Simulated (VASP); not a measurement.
# Ta (C2/m) in VASP: electric field gradients with LDA

Aim: the electric field gradients of Ta with LDA.

Everything below comes from runs of VASP 6.6.1. Logs are shortened: lines on timing, memory, paths and dates and some standing lists are left out, and cuts for length are marked.

## 1. The cell of the first run

Symmetry: C2/m, No. 12, monoclinic system. Conventional cell: a = 5.139 Å, b = 2.967 Å, c = 4.806 Å, α = 90.00°, β = 90.00°, γ = 90.00°. Within 3.2 Å of Ta (site symmetry m) lie 10 Ta at 2.42 to 3.16 Å.

## 2. Electric field gradients, LDA (shortest bond scaled by 0.82)

Input file INCAR:

```
  PREC = Accurate
  ENCUT = 400
  EDIFF = 1E-8
  ISMEAR = -1
  SIGMA = 0.05
  LREAL = False
  LASPH = True
  NELM = 120
  ALGO = Normal
  ISIF = 2
  LWAVE = False
  LCHARG = False
  GGA = CA
  LEFG = True
  NBANDS = 20
  GGA_COMPAT = False
```

Input file KPOINTS:

```
Automatic mesh
0
Gamma
  12 12 6
```

Input file POSCAR:

```
Ta
1.0
    2.9669564710      0.0000000000      0.0000000000
   -1.4834782355      2.5694596758      0.0000000000
    0.0000000000      0.0000000000      4.8064694830
Ta
2
Direct
    0.2733333333      0.6366666667      0.2050000000
    0.7266666667      0.3633333333      0.7950000000
```

Potentials or basis: VASP PAW LDA potentials, release 64 (Ta_sv_GW).

The run is started by

```sh
cat potpaw_LDA.64/Ta_sv_GW/POTCAR > POTCAR
mpirun -np 1 vasp_std > vasp.out
```

OUTCAR:

```text
PREC = Accurate
   ENCUT = 400
   EDIFF = 1E-8
   ISMEAR = -1
   LREAL = False
   LASPH = True
   NELM = 120
   ISIF = 2
   GGA = CA

 ion  position               nearest neighbor table
   1  0.273  0.637  0.205-   2 2.42   2 2.73   2 2.73   2 3.16
   2  0.727  0.363  0.795-   1 2.42   1 2.73   1 2.73   1 3.16

  LATTYP: Found a hexagonal cell.
 ALAT       =     2.9669564710
 C/A-ratio  =     1.6200000000

  Lattice vectors:

 A1 = (   2.9669564710,   0.0000000000,   0.0000000000)
 A2 = (  -1.4834782355,   2.5694596758,   0.0000000000)
 A3 = (   0.0000000000,   0.0000000000,   4.8064694830)

Analysis of symmetry for initial positions (statically):
=====================================================================
 Subroutine PRICEL returns:
 Original cell was already a primitive cell.

 Routine SETGRP: Setting up the symmetry group for a
 hexagonal supercell.

 Subroutine GETGRP returns: Found  4 space group operations
 (whereof  4 operations were pure point group operations)
 out of a pool of 24 trial point group operations.

The static configuration has the point symmetry C_2h.

Analysis of symmetry for dynamics (positions and initial velocities):
=====================================================================
 Subroutine PRICEL returns:
 Original cell was already a primitive cell.

 Routine SETGRP: Setting up the symmetry group for a
 hexagonal supercell.

 Subroutine GETGRP returns: Found  4 space group operations
 (whereof  4 operations were pure point group operations)
 out of a pool of 24 trial point group operations.

The dynamic configuration has the point symmetry C_2h.

 Subroutine INISYM returns: Found  4 space group operations
 (whereof  4 operations are pure point group operations),
 and found     1 'primitive' translations

----------------------------------------------------------------------------------------

                                     Primitive cell

  volume of cell :      36.6420

  direct lattice vectors                    reciprocal lattice vectors
     2.966956471  0.000000000  0.000000000     0.337045727  0.194593441  0.000000000
    -1.483478236  2.569459676  0.000000000     0.000000000  0.389186882  0.000000000
     0.000000000  0.000000000  4.806469483     0.000000000  0.000000000  0.208052918

  length of vectors
     2.966956471  2.966956471  4.806469483     0.389186882  0.389186882  0.208052918

  position of ions in fractional coordinates (direct lattice)
     0.273333333  0.636666667  0.205000000
     0.726666667  0.363333333  0.795000000

  ion indices of the primitive-cell ions
   primitive index   ion index
                 1           1
                 2           2

----------------------------------------------------------------------------------------

 KPOINTS: Automatic mesh

Automatic generation of k-mesh.
 Grid dimensions read from file:
 generate k-points for:   12   12    6

 Generating k-lattice:

  Cartesian coordinates                     Fractional coordinates (reciprocal lattice)
     0.028087144  0.016216120  0.000000000     0.083333333  0.000000000  0.000000000
     0.000000000  0.032432240  0.000000000     0.000000000  0.083333333  0.000000000
     0.000000000  0.000000000  0.034675486     0.000000000  0.000000000  0.166666667

  Length of vectors
     0.032432240  0.032432240  0.034675486

  Shift w.r.t. Gamma in fractional coordinates (k-lattice)
     0.000000000  0.000000000  0.000000000

 Subroutine IBZKPT returns following result:
 ===========================================

 Found    242 irreducible k-points:

 Following reciprocal coordinates:
            Coordinates               Weight
  0.000000  0.000000  0.000000      1.000000
  0.083333 -0.000000  0.000000      2.000000
  0.000000  0.083333  0.000000      4.000000
  0.166667 -0.000000  0.000000      2.000000
  0.000000  0.166667  0.000000      4.000000
  0.250000 -0.000000  0.000000      2.000000
[... 16 lines left out ...]
 -0.083333  0.416667  0.000000      4.000000
 -0.416667  0.333333  0.000000      4.000000
 [... further k-points ...]
   k-points           NKPTS =    242   k-points in BZ     NKDIM =    242   number of bands    NBANDS=     20
   number of dos      NEDOS =    301   number of ions     NIONS =      2
   total plane-waves  NPLWV =  12800
   dimension x,y,z NGX =    20 NGY =   20 NGZ =   32
   dimension x,y,z NGXF=    40 NGYF=   40 NGZF=   64
   ions per type =               2
   NGX,Y,Z   is equivalent  to a cutoff of  11.21, 11.21, 11.07 a.u.
   NGXF,Y,Z  is equivalent  to a cutoff of  22.41, 22.41, 22.14 a.u.
 SYSTEM =  unknown system
   PREC   = accura    normal or accurate (medium, high low for compatibility)
   ISTART =      0    job   : 0-new  1-cont  2-samecut
   ICHARG =      2    charge: 1-file 2-atom 10-const
   ISPIN  =      1    spin polarized calculation?
   LNONCOLLINEAR =      F non collinear calculations
   LSORBIT =      F    spin-orbit coupling
   LASPH  =      T    aspherical Exc in radial PAW
   ENCUT  =  400.0 eV  29.40 Ry    5.42 a.u.   4.84  4.84  7.84*2*pi/ulx,y,z
   NELM   =    120;   NELMIN=  2; NELMDL= -5     # of ELM steps
   EDIFF  = 0.1E-07   stopping-criterion for ELM
   LREAL  =      F    real-space projection
   EDIFFG = 0.1E-06   stopping-criterion for IOM
   NSW    =      0    number of steps for IOM
   IBRION =     -1    ionic relax: 0-MD 1-quasi-New 2-CG
   NFREE  =      0    steps in history (QN), initial steepest desc. (CG)
   ISIF   =      2    stress and relaxation
   ISYM   =      2    0-nonsym 1-usesym 2-fastsym
   POTIM  = 0.5000    time-step for ionic-motion
   TEBEG  =    0.0;   TEEND  =   0.0 temperature during run
   PSTRESS=    0.0 pullay stress
   NELECT =      26.0000    total number of electrons
   NUPDOWN=      -1.0000    fix difference up-down
   EMIN   =  10.00;   EMAX   =-10.00  energy-range for DOS
   EFERMI =   0.00;   METHOD = LEGACY
   ISMEAR =    -1;   SIGMA  =   0.05  broadening in eV -4-tet -1-fermi 0-gaus
   EFERMI_NEDOS =   21; number of points for ismear=-14 and -15
   IALGO  =     38    algorithm
   IMIX   =      4    mixing-type and parameters
     AMIX     =   0.40;   BMIX     =  1.00
     AMIX_MAG =   1.60;   BMIX_MAG =  1.00
  volume/ion in A,a.u.               =      18.32       123.64
  Fermi-wavevector in a.u.,A,eV,Ry     =   1.460179  2.759339 29.009307  2.132124
  Thomas-Fermi vector in A             =   2.576659
   LORBIT       =      0    0 simple, 1 ext, 2 COOP (PROOUT), +10 PAW based schemes
   GGA     = CA    functional components
   LHFCALC =     F    Hartree Fock is set to
   AEXX    =    0.0000 exact exchange contribution
   IVDW    =     0    specifies the selected vdW correction
   LEPSILON=     F    determine dielectric tensor
   LRPA    =     F    only Hartree local field effects (RPA)
 non-spin polarized calculation
  energy-cutoff  :      400.00
  volume of cell :       36.64
 maximum number of plane-waves:       687
   NGX =  9   NGY =  9   NGZ = 15

 number of electron      26.0000006 magnetization

 Free energy of the ion-electron system (eV)
  ---------------------------------------------------
  ext. energy  EPLUGINS =         0.00000000
  ---------------------------------------------------
  free energy    TOTEN  =       -28.93479835 eV

  energy without entropy =      -28.91084407  energy(sigma->0) =      -28.92282121

 E-fermi :  10.4414     XC(G=0): -13.0578

 val. band max:       10.4405810952   @ k =   0.5000   0.2500   0.3333
 cond. band min:      10.4421906646   @ k =   0.5000  -0.0000   0.1667
 fundamental gap:      0.0016095694
 Fermi energy:        10.4414199032

 k-point     1 :       0.0000    0.0000    0.0000
  band No.  band energies     occupation
      1     -56.7775      2.00000
      2     -56.4898      2.00000
      3     -24.4868      2.00000
      4     -23.2319      2.00000
      5     -23.0448      2.00000
      6     -22.9674      2.00000
[... 12 lines left out ...]
     19      14.8796      0.00000
     20      16.4987      0.00000

 k-point     2 :       0.0833   -0.0000    0.0000
  band No.  band energies     occupation
      1     -56.7687      2.00000
      2     -56.4897      2.00000
      3     -24.4698      2.00000
      4     -23.3156      2.00000
      5     -23.0958      2.00000
      6     -22.9445      2.00000
[... 12 lines left out ...]
     19      15.4051      0.00000
     20      17.1503      0.00000
[... 465 lines left out ...]
      3     -24.3336      2.00000
      4     -24.0106      2.00000
      5     -23.5387      2.00000
      6     -23.2549      2.00000
[... 12 lines left out ...]
     19      16.9176      0.00000
     20      18.7942      0.00000

 k-point    24 :      -0.4167    0.3333    0.0000
  band No.  band energies     occupation
      1     -56.6718      2.00000
      2     -56.4783      2.00000
      3     -24.3528      2.00000
      4     -24.0298      2.00000
      5     -23.4218      2.00000
      6     -23.3324      2.00000
[... 12 lines left out ...]
     19      16.1434      0.00000
     20      19.2332      0.00000

 [... further k-points ...]
[... 5 lines left out ...]
  --------------------------------------------------------------------------------------
  -------------------------------------------------------------------------------------
  Total        2.0470623      1.0630843      1.9614426      0.8521500      0.0117592      0.0203677
  in kB       89.5081296     46.4835331     85.7643918     37.2603935      0.5141740      0.8905818
  external PRESSURE =      73.9186848 kB  Pullay stress =       0.0000000 kB

 VOLUME and BASIS-vectors are now :
 -----------------------------------------------------------------------------
  energy-cutoff  :      400.00
  volume of cell :       36.64
      direct lattice vectors                 reciprocal lattice vectors
     2.966956471  0.000000000  0.000000000     0.337045727  0.194593441  0.000000000
    -1.483478236  2.569459676  0.000000000     0.000000000  0.389186882  0.000000000
     0.000000000  0.000000000  4.806469483     0.000000000  0.000000000  0.208052918

 POSITION                                       TOTAL-FORCE (eV/Angst)
 -----------------------------------------------------------------------------------
     -0.13351      1.63589      0.98533         0.314007      0.181292      4.146531
      1.61699      0.93357      3.82114        -0.314007     -0.181292     -4.146531
 -----------------------------------------------------------------------------------
    total drift:                                0.000000     -0.000000      0.000000

  FREE ENERGIE OF THE ION-ELECTRON SYSTEM (eV)
  ---------------------------------------------------
  free  energy   TOTEN  =       -28.9347983523 eV

  energy  without entropy=      -28.9108440691  energy(sigma->0) =      -28.92282121

 Electric field gradients (V/A^2)
---------------------------------------------------------------------
 ion       V_xx      V_yy      V_zz      V_xy      V_xz      V_yz
---------------------------------------------------------------------
   1    -107.438   -94.357   201.795   -11.331    83.530    48.226
   2    -107.438   -94.357   201.795   -11.331    83.530    48.226
---------------------------------------------------------------------

 Electric field gradients after diagonalization (V/A^2)
 (convention: |V_zz| > |V_xx| > |V_yy|)
----------------------------------------------------------------------
 ion       V_xx      V_yy      V_zz     asymmetry (V_yy - V_xx)/ V_zz
----------------------------------------------------------------------
   1    -141.110   -87.815   228.925       0.233
   2    -141.110   -87.815   228.925       0.233
----------------------------------------------------------------------

           NMR quadrupolar parameters

 Cq : quadrupolar parameter    Cq=e*Q*V_zz/h
 eta: asymmetry parameters     (V_yy - V_xx)/ V_zz
 Q  : nuclear electric quadrupole moment in mb (millibarn)
----------------------------------------------------------------------
 ion       Cq(MHz)       eta       Q (mb)
----------------------------------------------------------------------
   1       0.554       0.233       1.000
   2       0.554       0.233       1.000
----------------------------------------------------------------------
```

Wall time 1.7 min (1 thread of Intel Xeon Platinum 8259CL at 2.50GHz (Skylake/Cascade Lake), shared host); peak memory 0.22 GiB.

What came out:

```yaml
Free_energy: -28.9348 eV
Pressure: 7.4 GPa
Largest_force: 4.162 eV/Å
Band_gap_on_the_k_mesh: zero (bands 13 and 14 overlap by 1.20 eV)
Largest_electric_field_gradient_by_atom: Ta +228.9 V/Å²
```

Forces in eV/Å, atoms in the order of the input:
```
Ta   0.314  0.181  4.147
Ta  -0.314 -0.181 -4.147
```

Stress tensor (GPa, compression positive):
```
8.95 3.73 0.09
3.73 4.65 0.05
0.09 0.05 8.58
```

Electric field gradients, principal values (V/Å²):
```csv
atom,least,middle,greatest (by size)
1 Ta,-87.815,-141.110,228.925
2 Ta,-87.815,-141.110,228.925
```

Caveat: the cell differs from its parent crystal (shortest bond scaled by 0.82); the cell stands under pressure; without QUAD_EFG the Cq values of the log hold for a quadrupole moment of 1 mb, not for the nuclei; spin-orbit coupling is left out, which moves the levels of the heavy elements; forces of over 1 eV/Å act on the atoms, so gaps and moduli don't describe the material at rest.
